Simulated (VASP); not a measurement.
A run of VASP 6.6.1:

Contents of INCAR:

```
SYSTEM = SiTeS
ALGO = Normal
DIPOL = 0.5 0.5 0.306
EDIFF = 1E-6
ENCUT = 400
GGA = PE
GGA_COMPAT = .FALSE.
IDIPOL = 3
ISIF = 2
ISMEAR = -1
LASPH = .TRUE.
LCHARG = .FALSE.
LDIPOL = .TRUE.
LREAL = .FALSE.
LWAVE = .FALSE.
NBANDS = 15
NELM = 120
NELMDL = -8
PREC = Accurate
SIGMA = 0.001
```

The input KPOINTS:

```
k-points
0
G
  6 6 1
  0 0 0
```

POSCAR

```
SiTeS
1.0
    3.5392658533      0.0000000000      0.0000000000
   -1.7696329266      3.0650941397      0.0000000000
    0.0000000000      0.0000000000     29.4439324216
Si S Te
1 1 1
Direct
    0.0000000000      0.0000000000      0.3106656095
    0.3333333333      0.6666666667      0.3531370927
    0.6666666667      0.3333333333      0.2531943761
```

Potentials or basis: VASP PAW PBE potentials, release 64 (Si, S, Te).

Launch:

```console
$ cat potpaw_PBE.64/Si/POTCAR potpaw_PBE.64/S/POTCAR potpaw_PBE.64/Te/POTCAR > POTCAR
$ mpirun -np 1 vasp_std > vasp.out
```

Hardware: 1 thread of Intel Xeon 8481C (shared host).

Problem. How long does it take, and how much memory?

Solution. Run time: 60 s on 1 thread of Intel Xeon 8481C (shared host), peak memory 0.32 GiB. Counts: scf iterations 27, k points 7.
